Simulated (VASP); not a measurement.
# TiB2: single point with PBE

The system is TiB2.

```xyz
3
Lattice="3.0322 0.0000 0.0000 -1.5161 2.6260 0.0000 0.0000 0.0000 3.2236" Properties=species:S:1:pos:R:3 pbc="T T T"
Ti    0.0000    0.0000    0.0000
B     0.0000    1.7507    1.6118
B     1.5161    0.8753    1.6118
```

```json
{
 "Program": "VASP 6.6.1",
 "Task": "single point",
 "Functional": "PBE",
 "Potentials or basis": "VASP PAW PBE potentials, release 64 (Ti_sv, B)",
 "Cutoff": "500 eV",
 "k mesh": "15 × 15 × 14",
 "Occupations": "gaussian, width 0.1 eV",
 "Spin": "no spin polarisation",
 "Dipole correction": "no",
 "Further INCAR settings": "ALGO = Normal; EDIFF = 1e-06; NBANDS = 16"
}
```

```yaml
Pressure: 0.2 GPa
Band_gap_on_the_k_mesh: zero (bands 9 and 10 overlap by 0.60 eV)
```

Levels at points of the mesh, in eV from the Fermi level:
| k point | band 7 | band 8 | band 9 | band 10 | band 11 | band 12 |
| --- | --- | --- | --- | --- | --- | --- |
| (0.00, 0.00, 0.00) | -2.64 | -2.33 | -2.13 | 1.86 | 1.86 | 3.64 |
| (0.00, 0.00, 0.50) | -0.59 | -0.59 | -0.22 | -0.22 | 0.41 | 0.41 |

Wall time 52 s on 1 thread of Intel(R) Xeon(R) Processor (Emerald Rapids) (shared host), peak memory 0.2 GiB.
